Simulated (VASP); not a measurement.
# Ir (Fm-3m) in VASP: single point with PBEsol

Aim: the single point of Ir with PBEsol.

Everything below comes from runs of VASP 6.6.1. Logs are shortened: lines on timing, memory, paths and dates and some standing lists are left out, and cuts for length are marked.

### 1 The cell of the first run

The structure is cubic, space group Fm-3m (No. 225). Conventional cell: a = 3.832 Å, b = 3.832 Å, c = 3.832 Å, α = 90.00°, β = 90.00°, γ = 90.00°. Ir (site symmetry m-3m) has 12 Ir at 2.71 Å within 3.6 Å.

### 2 Single point, PBEsol

The input, INCAR:

```
SYSTEM = Ir
PREC = Accurate
ENCUT = 560
EDIFF = 1E-6
ISMEAR = 0
SIGMA = 0.1
LREAL = .FALSE.
LASPH = .TRUE.
NELM = 120
ALGO = Normal
ISIF = 2
LWAVE = .FALSE.
LCHARG = .FALSE.
GGA = PS
NBANDS = 14
GGA_COMPAT = .FALSE.
```

The input, KPOINTS:

```
regular mesh
0
G
  10 10 10
  0 0 0
```

The input, POSCAR:

```
Ir
1.0
    0.0000000000      1.9158998011      1.9158998011
    1.9158998011      0.0000000000      1.9158998011
    1.9158998011      1.9158998011      0.0000000000
Ir
1
Direct
    0.0000000000      0.0000000000      0.0000000000
```

Potentials or basis: VASP PAW PBE potentials, release 64 (Ir_sv_GW).

Run with:

```console
> cat potpaw_PBE.64/Ir_sv_GW/POTCAR > POTCAR
> mpirun -np 1 vasp_std > vasp.out
```

OUTCAR:

```text
SYSTEM = Ir
   PREC = Accurate
   ENCUT = 560
   EDIFF = 1E-6
   ISMEAR = 0
   LREAL = .FALSE.
   LASPH = .TRUE.
   NELM = 120
   ISIF = 2
   GGA = PS

 ion  position               nearest neighbor table
   1  0.000  0.000  0.000-

  LATTYP: Found a face centered cubic cell.
 ALAT       =     3.8317996022

  Lattice vectors:

 A1 = (   0.0000000000,   1.9158998011,   1.9158998011)
 A2 = (   1.9158998011,   0.0000000000,   1.9158998011)
 A3 = (   1.9158998011,   1.9158998011,   0.0000000000)

Analysis of symmetry for initial positions (statically):
=====================================================================
 Subroutine PRICEL returns:
 Original cell was already a primitive cell.

 Routine SETGRP: Setting up the symmetry group for a
 face centered cubic supercell.

 Subroutine GETGRP returns: Found 48 space group operations
 (whereof 48 operations were pure point group operations)
 out of a pool of 48 trial point group operations.

The static configuration has the point symmetry O_h .

Analysis of symmetry for dynamics (positions and initial velocities):
=====================================================================
 Subroutine PRICEL returns:
 Original cell was already a primitive cell.

 Routine SETGRP: Setting up the symmetry group for a
 face centered cubic supercell.

 Subroutine GETGRP returns: Found 48 space group operations
 (whereof 48 operations were pure point group operations)
 out of a pool of 48 trial point group operations.

The dynamic configuration has the point symmetry O_h .

 Subroutine INISYM returns: Found 48 space group operations
 (whereof 48 operations are pure point group operations),
 and found     1 'primitive' translations

----------------------------------------------------------------------------------------

                                     Primitive cell

  volume of cell :      14.0653

  direct lattice vectors                    reciprocal lattice vectors
     0.000000000  1.915899801  1.915899801    -0.260973982  0.260973982  0.260973982
     1.915899801  0.000000000  1.915899801     0.260973982 -0.260973982  0.260973982
     1.915899801  1.915899801  0.000000000     0.260973982  0.260973982 -0.260973982

  length of vectors
     2.709491483  2.709491483  2.709491483     0.452020196  0.452020196  0.452020196

  position of ions in fractional coordinates (direct lattice)
     0.000000000  0.000000000  0.000000000

  ion indices of the primitive-cell ions
   primitive index   ion index
                 1           1

----------------------------------------------------------------------------------------

 KPOINTS: regular mesh

Automatic generation of k-mesh.
 Grid dimensions read from file:
 generate k-points for:   10   10   10

 Generating k-lattice:

  Cartesian coordinates                     Fractional coordinates (reciprocal lattice)
    -0.026097398  0.026097398  0.026097398     0.100000000  0.000000000  0.000000000
     0.026097398 -0.026097398  0.026097398     0.000000000  0.100000000  0.000000000
     0.026097398  0.026097398 -0.026097398     0.000000000  0.000000000  0.100000000

  Length of vectors
     0.045202020  0.045202020  0.045202020

  Shift w.r.t. Gamma in fractional coordinates (k-lattice)
     0.000000000  0.000000000  0.000000000

 Subroutine IBZKPT returns following result:
 ===========================================

 Found     47 irreducible k-points:

 Following reciprocal coordinates:
            Coordinates               Weight
  0.000000  0.000000  0.000000      1.000000
  0.100000  0.000000  0.000000      8.000000
  0.200000  0.000000  0.000000      8.000000
  0.300000  0.000000  0.000000      8.000000
  0.400000  0.000000  0.000000      8.000000
  0.500000  0.000000  0.000000      4.000000
[... 16 lines left out ...]
  0.300000  0.300000  0.000000      6.000000
  0.400000  0.300000  0.000000     24.000000
 [... further k-points ...]
   k-points           NKPTS =     47   k-points in BZ     NKDIM =     47   number of bands    NBANDS=     14
   number of dos      NEDOS =    301   number of ions     NIONS =      1
   total plane-waves  NPLWV =  13824
   dimension x,y,z NGX =    24 NGY =   24 NGZ =   24
   dimension x,y,z NGXF=    48 NGYF=   48 NGZF=   48
   ions per type =               1
   NGX,Y,Z   is equivalent  to a cutoff of  14.73, 14.73, 14.73 a.u.
   NGXF,Y,Z  is equivalent  to a cutoff of  29.45, 29.45, 29.45 a.u.
 SYSTEM =  Ir
   PREC   = accura    normal or accurate (medium, high low for compatibility)
   ISTART =      0    job   : 0-new  1-cont  2-samecut
   ICHARG =      2    charge: 1-file 2-atom 10-const
   ISPIN  =      1    spin polarized calculation?
   LNONCOLLINEAR =      F non collinear calculations
   LSORBIT =      F    spin-orbit coupling
   LASPH  =      T    aspherical Exc in radial PAW
   ENCUT  =  560.0 eV  41.16 Ry    6.42 a.u.   5.23  5.23  5.23*2*pi/ulx,y,z
   NELM   =    120;   NELMIN=  2; NELMDL= -5     # of ELM steps
   EDIFF  = 0.1E-05   stopping-criterion for ELM
   LREAL  =      F    real-space projection
   EDIFFG = 0.1E-04   stopping-criterion for IOM
   NSW    =      0    number of steps for IOM
   IBRION =     -1    ionic relax: 0-MD 1-quasi-New 2-CG
   NFREE  =      0    steps in history (QN), initial steepest desc. (CG)
   ISIF   =      2    stress and relaxation
   ISYM   =      2    0-nonsym 1-usesym 2-fastsym
   POTIM  = 0.5000    time-step for ionic-motion
   TEBEG  =    0.0;   TEEND  =   0.0 temperature during run
   PSTRESS=    0.0 pullay stress
   NELECT =      17.0000    total number of electrons
   NUPDOWN=      -1.0000    fix difference up-down
   EMIN   =  10.00;   EMAX   =-10.00  energy-range for DOS
   EFERMI =   0.00;   METHOD = LEGACY
   ISMEAR =     0;   SIGMA  =   0.10  broadening in eV -4-tet -1-fermi 0-gaus
   EFERMI_NEDOS =   21; number of points for ismear=-14 and -15
   IALGO  =     38    algorithm
   IMIX   =      4    mixing-type and parameters
     AMIX     =   0.40;   BMIX     =  1.00
     AMIX_MAG =   1.60;   BMIX_MAG =  1.00
  volume/ion in A,a.u.               =      14.07        94.92
  Fermi-wavevector in a.u.,A,eV,Ry     =   1.743847  3.295393 41.375343  3.041002
  Thomas-Fermi vector in A             =   2.815841
   LORBIT       =      0    0 simple, 1 ext, 2 COOP (PROOUT), +10 PAW based schemes
   GGA     = PS    functional components
   LHFCALC =     F    Hartree Fock is set to
   AEXX    =    0.0000 exact exchange contribution
   IVDW    =     0    specifies the selected vdW correction
   LEPSILON=     F    determine dielectric tensor
   LRPA    =     F    only Hartree local field effects (RPA)
 non-spin polarized calculation
 Gauss-broadening in eV      SIGMA  =   0.10
  energy-cutoff  :      560.00
  volume of cell :       14.07
 maximum number of plane-waves:       444
 NGX is ok and might be reduce to    24
   NGX = 11   NGY = 11   NGZ = 11

 number of electron      17.0000000 magnetization

 Free energy of the ion-electron system (eV)
  ---------------------------------------------------
  ext. energy  EPLUGINS =         0.00000000
  ---------------------------------------------------
  free energy    TOTEN  =       -10.40544347 eV

  energy without entropy =      -10.39972994  energy(sigma->0) =      -10.40258671

 E-fermi :  12.9256     XC(G=0): -14.7430

 val. band max:       12.9048619309   @ k =  -0.3000   0.3000   0.1000
 cond. band min:      12.9429447126   @ k =  -0.4000   0.5000   0.1000
 fundamental gap:      0.0380827818
 Fermi energy:        12.9255775434

 k-point     1 :       0.0000    0.0000    0.0000
  band No.  band energies     occupation
      1     -80.1934      2.00000
      2     -36.5699      2.00000
      3     -36.5699      2.00000
      4     -36.5699      2.00000
      5       1.6131      2.00000
      6       8.9160      2.00000
      7       8.9160      2.00000
      8       8.9160      2.00000
      9      11.6594      2.00000
     10      11.6594      2.00000
     11      26.4136      0.00000
     12      31.9589      0.00000
     13      31.9589      0.00000
     14      31.9589      0.00000

 k-point     2 :       0.1000    0.0000    0.0000
  band No.  band energies     occupation
      1     -80.1875      2.00000
      2     -36.6504      2.00000
      3     -36.5811      2.00000
      4     -36.5811      2.00000
      5       2.0558      2.00000
      6       8.6897      2.00000
      7       9.0977      2.00000
      8       9.0977      2.00000
      9      11.5475      2.00000
     10      11.5475      2.00000
     11      27.1688      0.00000
     12      30.2672      0.00000
     13      32.7074      0.00000
     14      32.7074      0.00000

 k-point     3 :       0.2000    0.0000    0.0000
  band No.  band energies     occupation
      1     -80.1704      2.00000
      2     -36.8552      2.00000
      3     -36.6095      2.00000
      4     -36.6095      2.00000
      5       3.2043      2.00000
      6       8.3400      2.00000
      7       9.3773      2.00000
      8       9.3773      2.00000
      9      11.5565      2.00000
     10      11.5565      2.00000
     11      27.5348      0.00000
     12      28.9116      0.00000
     13      34.7654      0.00000
     14      34.7654      0.00000
[... 324 lines left out ...]
 k-point    23 :       0.3000    0.3000    0.0000
  band No.  band energies     occupation
      1     -80.1359      2.00000
      2     -37.0798      2.00000
      3     -36.7671      2.00000
      4     -36.7671      2.00000
      5       5.1558      2.00000
      6       6.4139      2.00000
      7      10.0434      2.00000
      8      11.7465      2.00000
      9      11.7465      2.00000
     10      12.9545      0.68221
     11      29.1053      0.00000
     12      29.1053      0.00000
     13      30.3265      0.00000
     14      33.3896      0.00000

 k-point    24 :       0.4000    0.3000    0.0000
  band No.  band energies     occupation
      1     -80.1227      2.00000
      2     -37.1864      2.00000
      3     -36.8258      2.00000
      4     -36.8009      2.00000
      5       5.4549      2.00000
      6       6.1927      2.00000
      7      10.1445      2.00000
      8      11.9791      2.00000
      9      13.6484      0.00000
     10      13.6604      0.00000
     11      25.5725      0.00000
     12      27.7591      0.00000
     13      28.8447      0.00000
     14      33.7383      0.00000

 [... further k-points ...]

------------------------ aborting loop because EDIFF is reached ----------------------------------------

  FORCE on cell =-STRESS in cart. coord.  units (eV):
  Direction    XX          YY          ZZ          XY          YZ          ZX
  --------------------------------------------------------------------------------------
  -------------------------------------------------------------------------------------
  Total       -0.2014775     -0.2014775     -0.2014775      0.0000000      0.0000000      0.0000000
  in kB      -22.9503168    -22.9503168    -22.9503168      0.0000000      0.0000000      0.0000000
  external PRESSURE =     -22.9503168 kB  Pullay stress =       0.0000000 kB

 VOLUME and BASIS-vectors are now :
 -----------------------------------------------------------------------------
  energy-cutoff  :      560.00
  volume of cell :       14.07
      direct lattice vectors                 reciprocal lattice vectors
     0.000000000  1.915899801  1.915899801    -0.260973982  0.260973982  0.260973982
     1.915899801  0.000000000  1.915899801     0.260973982 -0.260973982  0.260973982
     1.915899801  1.915899801  0.000000000     0.260973982  0.260973982 -0.260973982

 POSITION                                       TOTAL-FORCE (eV/Angst)
 -----------------------------------------------------------------------------------
      0.00000      0.00000      0.00000         0.000000      0.000000      0.000000
 -----------------------------------------------------------------------------------
    total drift:                                0.000000      0.000000     -0.000000

  FREE ENERGIE OF THE ION-ELECTRON SYSTEM (eV)
  ---------------------------------------------------
  free  energy   TOTEN  =       -10.4054434705 eV

  energy  without entropy=      -10.3997299416  energy(sigma->0) =      -10.40258671
```

Run time: 12 s. Hardware: 1 thread of Intel Xeon Platinum 8259CL at 2.50GHz (Skylake/Cascade Lake), shared host; peak memory 0.15 GiB.

Results:

```yaml
Free_energy: -10.4054 eV
Pressure: -2.3 GPa
Band_gap_on_the_k_mesh: zero (an odd number of electrons rules out a gap without spin polarisation)
```

Caveat: the PAW data sets were made with another functional, which shifts forces and pressure a little; spin-orbit coupling is left out, which moves the levels of the heavy elements.

The gap in the log of VASP goes by the Fermi energy; the results here count the filled bands.